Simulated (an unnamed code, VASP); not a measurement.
**One calculation of MgI2, two programs**

```
CELL_PARAMETERS angstrom
4.08605 0.00000 0.00000
-2.04302 3.53862 0.00000
0.00000 0.00000 30.90767
ATOMIC_POSITIONS crystal
Mg 0.33333 0.66667 0.29119
I 0.66667 0.33333 0.35075
I 0.66667 0.33333 0.23163
```

Alike in both runs: task single point; functional r2SCAN; k mesh 12 × 12 × 1; no spin polarisation.

|  | VASP | unnamed code |
| --- | --- | --- |
| version | VASP 6.6.1 | unnamed code |
| potentials or method | VASP PAW PBE potentials, release 64 (Mg, I) | plane waves, PAW |
| plane-wave cutoff (eV) | 520 | 500 |
| occupations | gaussian, width 0.01 eV | fixed |
| valence electrons in the cell | 16 | 44 |

|  | VASP | unnamed code | unnamed code less VASP |
| --- | --- | --- | --- |
| gap on the k mesh at the Fermi level (eV) | 3.53 | 3.56 | +0.028 |
| rms of the force components (eV/Å) | 0.008 | 0.000 | -0.0078 |

VASP's potentials were made for PBE, not for r2SCAN. Atom by atom the forces differ by 0.008 eV/Å (rms over components). VASP's potentials hold 16 valence electrons a cell and the unnamed code's 44, so a difference there can come from the potentials and not from the codes.

Spin-orbit coupling is off throughout.

Time and hardware:

|  | VASP | unnamed code |
| --- | --- | --- |
| wall time | not given | 22 s |
| run on | 1 core | 2 threads |
| processor | virtual AMD Turin | AMD EPYC 7R13 (Zen 3) |
| launch command | `mpirun -np 1 vasp_std > vasp.out` | `dft run input.yaml --threads 2 --pin off --max-ram 20275MiB --backend cpu --events-out ev --progress --plain --runs-dir out` |

Each run was timed once on a host shared with other jobs, which can slow it. A time includes anything else that the run computed. The unnamed code was a development build. These times show the scale of the cost.
